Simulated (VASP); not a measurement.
# BeZn3Te4 (P-43m) in VASP: a series of runs

BeZn3Te4 is run at these levels: PBE; tasks: relaxation of cell and atoms, single point.

All numbers are computed with VASP 6.6.1; they aren't measurements. Logs are shortened: lines on timing, memory, paths and dates and some standing lists are left out, and cuts for length are marked.

### Step 1. The cell of the first run

The structure is cubic, space group P-43m (No. 215). Conventional cell: a = 5.819 Å, b = 5.819 Å, c = 5.819 Å, α = 90.00°, β = 90.00°, γ = 90.00°. Within 4.3 Å of Be (site symmetry -43m) lie 4 Te at 3.27 Å and 12 Zn at 4.11 Å. Zn (site symmetry -42m) has 4 Te at 2.38 Å within 3.1 Å. Te (site symmetry 3m) has 3 Zn at 2.38 Å and 3 Te at 2.89 Å within 3.1 Å.

The cell was generated, and may not be a known phase.

### Step 2. Relaxation of cell and atoms, PBE

INCAR

```
ALGO = Normal
EDIFF = 1E-7
EDIFFG = -0.08
ENCUT = 600
GGA = PE
IBRION = 2
ISIF = 3
ISMEAR = 0
LASPH = True
LCHARG = False
LREAL = False
LWAVE = False
NELM = 80
NSW = 36
PREC = Accurate
SIGMA = 0.2
```

KPOINTS

```
k-points
0
Gamma
  3 3 3
```

POSCAR

```
BeZn3Te4
1.0
    5.8186087900      0.0000000000      0.0000000000
    0.0000000000      5.8186087900      0.0000000000
    0.0000000000      0.0000000000      5.8186087900
Be Zn Te
1 3 4
Direct
    0.0000000000      0.0000000000      0.0000000000
    0.0000000000      0.5000000000      0.5000000000
    0.5000000000      0.0000000000      0.5000000000
    0.5000000000      0.5000000000      0.0000000000
    0.3241948700      0.3241948700      0.3241948700
    0.6758051300      0.6758051300      0.3241948700
    0.6758051300      0.3241948700      0.6758051300
    0.3241948700      0.6758051300      0.6758051300
```

Potentials or basis: VASP PAW PBE potentials, release 64 (Be, Zn, Te).

Started as:

```console
cat potpaw_PBE.64/Be/POTCAR potpaw_PBE.64/Zn/POTCAR potpaw_PBE.64/Te/POTCAR > POTCAR
mpirun -np 1 vasp_std > vasp.out
```

OUTCAR:

```text
EDIFF = 1E-7
   EDIFFG = -0.08
   ENCUT = 600
   GGA = PE
   IBRION = 2
   ISIF = 3
   ISMEAR = 0
   LASPH = True
   LREAL = False
   NELM = 80
   NSW = 36
   PREC = Accurate

 ion  position               nearest neighbor table
   1  0.000  0.000  0.000-
   2  0.000  0.500  0.500-   5 2.38   6 2.38   7 2.38   8 2.38
   3  0.500  0.000  0.500-   5 2.38   6 2.38   7 2.38   8 2.38
   4  0.500  0.500  0.000-   5 2.38   6 2.38   7 2.38   8 2.38
   5  0.324  0.324  0.324-   2 2.38   3 2.38   4 2.38   6 2.89   7 2.89   8 2.89
   6  0.676  0.676  0.324-   2 2.38   3 2.38   4 2.38   5 2.89   7 2.89   8 2.89
   7  0.676  0.324  0.676-   2 2.38   3 2.38   4 2.38   5 2.89   6 2.89   8 2.89
   8  0.324  0.676  0.676-   2 2.38   3 2.38   4 2.38   5 2.89   6 2.89   7 2.89

  LATTYP: Found a simple cubic cell.
 ALAT       =     5.8186087900

  Lattice vectors:

 A1 = (   5.8186087900,   0.0000000000,   0.0000000000)
 A2 = (   0.0000000000,   5.8186087900,   0.0000000000)
 A3 = (   0.0000000000,   0.0000000000,   5.8186087900)

Analysis of symmetry for initial positions (statically):
=====================================================================
 Subroutine PRICEL returns:
 Original cell was already a primitive cell.

 Routine SETGRP: Setting up the symmetry group for a
 simple cubic supercell.

 Subroutine GETGRP returns: Found 24 space group operations
 (whereof 24 operations were pure point group operations)
 out of a pool of 48 trial point group operations.

The static configuration has the point symmetry T_d .

Analysis of symmetry for dynamics (positions and initial velocities):
=====================================================================
 Subroutine PRICEL returns:
 Original cell was already a primitive cell.

 Routine SETGRP: Setting up the symmetry group for a
 simple cubic supercell.

 Subroutine GETGRP returns: Found 24 space group operations
 (whereof 24 operations were pure point group operations)
 out of a pool of 48 trial point group operations.

The dynamic configuration has the point symmetry T_d .

 Subroutine INISYM returns: Found 24 space group operations
 (whereof 24 operations are pure point group operations),
 and found     1 'primitive' translations

----------------------------------------------------------------------------------------

                                     Primitive cell

  volume of cell :     196.9960

  direct lattice vectors                    reciprocal lattice vectors
     5.818608790  0.000000000  0.000000000     0.171862388  0.000000000  0.000000000
     0.000000000  5.818608790  0.000000000     0.000000000  0.171862388  0.000000000
     0.000000000  0.000000000  5.818608790     0.000000000  0.000000000  0.171862388

  length of vectors
     5.818608790  5.818608790  5.818608790     0.171862388  0.171862388  0.171862388

  position of ions in fractional coordinates (direct lattice)
     0.000000000  0.000000000  0.000000000
     0.000000000  0.500000000  0.500000000
     0.500000000  0.000000000  0.500000000
     0.500000000  0.500000000  0.000000000
     0.324194870  0.324194870  0.324194870
     0.675805130  0.675805130  0.324194870
     0.675805130  0.324194870  0.675805130
     0.324194870  0.675805130  0.675805130

  ion indices of the primitive-cell ions
   primitive index   ion index
                 1           1
                 2           2
                 3           3
                 4           4
                 5           5
                 6           6
                 7           7
                 8           8

----------------------------------------------------------------------------------------

 KPOINTS: k-points

Automatic generation of k-mesh.
 Grid dimensions read from file:
 generate k-points for:    3    3    3

 Generating k-lattice:

  Cartesian coordinates                     Fractional coordinates (reciprocal lattice)
     0.057287463  0.000000000  0.000000000     0.333333333  0.000000000  0.000000000
     0.000000000  0.057287463  0.000000000     0.000000000  0.333333333  0.000000000
     0.000000000  0.000000000  0.057287463     0.000000000  0.000000000  0.333333333

  Length of vectors
     0.057287463  0.057287463  0.057287463

  Shift w.r.t. Gamma in fractional coordinates (k-lattice)
     0.000000000  0.000000000  0.000000000

 Subroutine IBZKPT returns following result:
 ===========================================

 Found      4 irreducible k-points:

 Following reciprocal coordinates:
            Coordinates               Weight
  0.000000  0.000000  0.000000      1.000000
  0.333333  0.000000  0.000000      6.000000
  0.333333  0.333333  0.000000     12.000000
  0.333333  0.333333  0.333333      8.000000
   k-points           NKPTS =      4   k-points in BZ     NKDIM =      4   number of bands    NBANDS=     37
   number of dos      NEDOS =    301   number of ions     NIONS =      8
   total plane-waves  NPLWV = 110592
   dimension x,y,z NGX =    48 NGY =   48 NGZ =   48
   dimension x,y,z NGXF=    96 NGYF=   96 NGZF=   96
   ions per type =               1   3   4
   NGX,Y,Z   is equivalent  to a cutoff of  13.71, 13.71, 13.71 a.u.
   NGXF,Y,Z  is equivalent  to a cutoff of  27.43, 27.43, 27.43 a.u.
 SYSTEM =  unknown system
   PREC   = accura    normal or accurate (medium, high low for compatibility)
   ISTART =      0    job   : 0-new  1-cont  2-samecut
   ICHARG =      2    charge: 1-file 2-atom 10-const
   ISPIN  =      1    spin polarized calculation?
   LNONCOLLINEAR =      F non collinear calculations
   LSORBIT =      F    spin-orbit coupling
   LASPH  =      T    aspherical Exc in radial PAW
   ENCUT  =  600.0 eV  44.10 Ry    6.64 a.u.  11.62 11.62 11.62*2*pi/ulx,y,z
   NELM   =     80;   NELMIN=  2; NELMDL= -5     # of ELM steps
   EDIFF  = 0.1E-06   stopping-criterion for ELM
   LREAL  =      F    real-space projection
   EDIFFG = -.8E-01   stopping-criterion for IOM
   NSW    =     36    number of steps for IOM
   IBRION =      2    ionic relax: 0-MD 1-quasi-New 2-CG
   NFREE  =      1    steps in history (QN), initial steepest desc. (CG)
   ISIF   =      3    stress and relaxation
   ISYM   =      2    0-nonsym 1-usesym 2-fastsym
   POTIM  = 0.5000    time-step for ionic-motion
   TEBEG  =    0.0;   TEEND  =   0.0 temperature during run
   PSTRESS=    0.0 pullay stress
   NELECT =      62.0000    total number of electrons
   NUPDOWN=      -1.0000    fix difference up-down
   EMIN   =  10.00;   EMAX   =-10.00  energy-range for DOS
   EFERMI =   0.00;   METHOD = LEGACY
   ISMEAR =     0;   SIGMA  =   0.20  broadening in eV -4-tet -1-fermi 0-gaus
   EFERMI_NEDOS =   21; number of points for ismear=-14 and -15
   IALGO  =     38    algorithm
   IMIX   =      4    mixing-type and parameters
     AMIX     =   0.40;   BMIX     =  1.00
     AMIX_MAG =   1.60;   BMIX_MAG =  1.00
  volume/ion in A,a.u.               =      24.62       166.17
  Fermi-wavevector in a.u.,A,eV,Ry     =   1.113575  2.104352 16.871902  1.240050
  Thomas-Fermi vector in A             =   2.250161
   LORBIT       =      0    0 simple, 1 ext, 2 COOP (PROOUT), +10 PAW based schemes
   GGA     = PE    functional components
   LHFCALC =     F    Hartree Fock is set to
   AEXX    =    0.0000 exact exchange contribution
   IVDW    =     0    specifies the selected vdW correction
   LEPSILON=     F    determine dielectric tensor
   LRPA    =     F    only Hartree local field effects (RPA)
 conjugate gradient relaxation of ions
 non-spin polarized calculation
 Gauss-broadening in eV      SIGMA  =   0.20
  energy-cutoff  :      600.00
  volume of cell :      197.00
 maximum number of plane-waves:      6619
 NGX is ok and might be reduce to    48

--------------------------------------- Ionic step        1  -------------------------------------------

 number of electron      61.9999975 magnetization

 Free energy of the ion-electron system (eV)
  ---------------------------------------------------
  ext. energy  EPLUGINS =         0.00000000
  ---------------------------------------------------
  free energy    TOTEN  =        -8.94331860 eV

  energy without entropy =       -8.84528050  energy(sigma->0) =       -8.89429955

------------------------ aborting loop because EDIFF is reached ----------------------------------------

  FORCE on cell =-STRESS in cart. coord.  units (eV):
  Direction    XX          YY          ZZ          XY          YZ          ZX
  --------------------------------------------------------------------------------------
  -------------------------------------------------------------------------------------
  Total       35.8302189     35.8302189     35.8302189      0.0000000      0.0000000      0.0000000
  in kB      291.4087366    291.4087366    291.4087366      0.0000000      0.0000000      0.0000000
  external PRESSURE =     291.4087366 kB  Pullay stress =       0.0000000 kB
[... 107 lines left out ...]
  FREE ENERGIE OF THE ION-ELECTRON SYSTEM (eV)
  ---------------------------------------------------
  free  energy   TOTEN  =       -18.1103006727 eV

  energy  without entropy=      -18.0760968045  energy(sigma->0) =      -18.09319874

 E-fermi :   8.7202     XC(G=0): -10.7897

 val. band max:        8.3777517933   @ k =   0.3333   0.3333   0.0000
 cond. band min:       8.9579870790   @ k =   0.0000   0.0000   0.0000
 fundamental gap:      0.5802352857
 Fermi energy:         8.7202203696

 k-point     1 :       0.0000    0.0000    0.0000
  band No.  band energies     occupation
      1      -7.5827      2.00000
      2      -3.9748      2.00000
      3      -3.9748      2.00000
      4      -3.9748      2.00000
      5      -0.2318      2.00000
      6      -0.1352      2.00000
[... 149 lines left out ...]
     36      12.6458      0.00000
     37      12.8073      0.00000

 E-fermi :   6.5220     XC(G=0):  -9.8227

 val. band max:        5.6820073336   @ k =   0.0000   0.0000   0.0000
 cond. band min:       7.3602535452   @ k =   0.0000   0.0000   0.0000
 fundamental gap:      1.6782462116
 Fermi energy:         6.5220392533

 k-point     1 :       0.0000    0.0000    0.0000
  band No.  band energies     occupation
      1      -7.5617      2.00000
      2      -5.6374      2.00000
      3      -5.6374      2.00000
      4      -5.6374      2.00000
      5      -1.9667      2.00000
      6      -1.9652      2.00000
[... 149 lines left out ...]
     36      10.3946      0.00000
     37      10.5337      0.00000

[... ionic steps 4 to 16 ...]

--------------------------------------- Ionic step       17  -------------------------------------------

 number of electron      62.0000075 magnetization

------------------------ aborting loop because EDIFF is reached ----------------------------------------

  FORCE on cell =-STRESS in cart. coord.  units (eV):
  Direction    XX          YY          ZZ          XY          YZ          ZX
  --------------------------------------------------------------------------------------
  -------------------------------------------------------------------------------------
  Total        0.2419570      0.2419570      0.2419570      0.0000000     -0.0000000      0.0000000
  in kB        1.7520374      1.7520374      1.7520374      0.0000000     -0.0000000      0.0000000
  external PRESSURE =       1.7520374 kB  Pullay stress =       0.0000000 kB
[... 69 lines left out ...]
  energy  without entropy=      -23.0353217361  energy(sigma->0) =      -23.03532174

--------------------------------------- Ionic step       19  -------------------------------------------

 number of electron      62.0000069 magnetization

 Free energy of the ion-electron system (eV)
  ---------------------------------------------------
  ext. energy  EPLUGINS =         0.00000000
  ---------------------------------------------------
  free energy    TOTEN  =       -23.03800189 eV

  energy without entropy =      -23.03800189  energy(sigma->0) =      -23.03800189

 E-fermi :   4.0981     XC(G=0):  -8.8393

 val. band max:        3.2842301951   @ k =   0.0000   0.0000   0.0000
 cond. band min:       4.8833273981   @ k =   0.0000   0.0000   0.0000
 fundamental gap:      1.5990972029
 Fermi energy:         4.0980596548

 k-point     1 :       0.0000    0.0000    0.0000
  band No.  band energies     occupation
      1      -8.4000      2.00000
      2      -7.1555      2.00000
      3      -7.1555      2.00000
      4      -7.1555      2.00000
      5      -3.4705      2.00000
      6      -3.4705      2.00000
[... 184 lines left out ...]
  FREE ENERGIE OF THE ION-ELECTRON SYSTEM (eV)
  ---------------------------------------------------
  free  energy   TOTEN  =       -23.0380018939 eV

  energy  without entropy=      -23.0380018922  energy(sigma->0) =      -23.03800189

 reached required accuracy - stopping structural energy minimisation
```

It took 12 min on 1 thread of AMD EPYC 7R13 (Zen 3), shared host; peak memory 0.33 GiB.

Results:

| Quantity | Value |
| --- | --- |
| Free energy | -23.0380 eV |
| Relaxed volume | 27.74 Å³/atom |
| Relaxed cell | a = 6.054 Å, b = 6.054 Å, c = 6.054 Å, α = 90.00°, β = 90.00°, γ = 90.00° |
| Space group after relaxing (to 0.1 Å) | P-43m (No. 215) |
| Pressure after relaxing | 0.0 GPa |
| Largest force after relaxing | 0.023 eV/Å |
| Band gap on the k mesh | 1.60 eV |

Forces on the atoms (eV/Å):
```
Be   0.000  0.000  0.000
Zn   0.000  0.000  0.000
Zn   0.000  0.000  0.000
Zn   0.000  0.000  0.000
Te  -0.013 -0.013 -0.013
Te   0.013  0.013 -0.013
Te   0.013 -0.013  0.013
Te  -0.013  0.013  0.013
```

Final structure:
```
Be Zn Te
1.0
     6.05442    0.00000    0.00000
     0.00000    6.05442    0.00000
     0.00000    0.00000    6.05442
Be Zn Te
1 3 4
Direct
  0.00000 0.00000 0.00000
  0.00000 0.50000 0.50000
  0.50000 0.00000 0.50000
  0.50000 0.50000 0.00000
  0.23807 0.23807 0.23807
  0.76193 0.76193 0.23807
  0.76193 0.23807 0.76193
  0.23807 0.76193 0.76193
```

Caveat: spin-orbit coupling is left out, which moves the levels of the heavy elements.

### Step 3. Single point, PBE

This run uses another cell than the first one, of 27.68 Å³/atom.

INCAR

```
SYSTEM = BeZn3Te4
PREC = Accurate ; ENCUT = 520
EDIFF = 1E-6 ; ISMEAR = 0
SIGMA = 0.02 ; LREAL = .FALSE.
LASPH = .TRUE. ; NELM = 80
ALGO = Normal ; ISIF = 2
LWAVE = .FALSE. ; LCHARG = .FALSE.
GGA = PE ; NBANDS = 41
```

KPOINTS

```
Automatic mesh
0
G
  6 6 6
  0 0 0
```

POSCAR

```
BeZn3Te4
1.0
    6.0500555025      0.0000000000      0.0000000000
    0.0000000000      6.0500555025      0.0000000000
    0.0000000000      0.0000000000      6.0500555025
Be Zn Te
1 3 4
Direct
    0.0000000000      0.0000000000      0.0000000000
    0.0000000000      0.5000000000      0.5000000000
    0.5000000000      0.0000000000      0.5000000000
    0.5000000000      0.5000000000      0.0000000000
    0.2378477031      0.2378477031      0.2378477031
    0.7621522969      0.7621522969      0.2378477031
    0.7621522969      0.2378477031      0.7621522969
    0.2378477031      0.7621522969      0.7621522969
```

Potentials or basis: VASP PAW PBE potentials, release 64 (Be, Zn, Te).

Started as:

```console
cat potpaw_PBE.64/Be/POTCAR potpaw_PBE.64/Zn/POTCAR potpaw_PBE.64/Te/POTCAR > POTCAR
mpirun -np 1 vasp_std > vasp.out
```

It took 2.3 min on 1 thread of AMD EPYC 7R13 (Zen 3), shared host; peak memory 0.39 GiB.

Results (log left out):

| Item | Value |
| --- | --- |
| Free energy | -23.0769 eV |
| Pressure | 0.1 GPa |
| Band gap on the k mesh | 1.61 eV |

Levels at points of the mesh, in eV from the valence-band top:
```
           k point  band 27  band 28  band 29  band 30  band 31  band 32  band 33  band 34  band 35  band 36
(0.00, 0.00, 0.00)    -2.03    -2.03     0.00     0.00     0.00     1.61     2.03     2.03     2.40     2.40
(0.50, 0.00, 0.00)    -2.66    -1.45    -1.45    -1.07    -1.07     2.65     2.77     3.59     3.66     4.51
(0.50, 0.50, 0.00)    -2.40    -1.09    -1.09    -0.98    -0.56     2.75     3.47     3.47     3.63     5.13
(0.50, 0.50, 0.50)    -0.75    -0.75    -0.75    -0.67    -0.67     1.79     1.79     1.79     2.50     4.70
```

Caveat: spin-orbit coupling is left out, which moves the levels of the heavy elements.
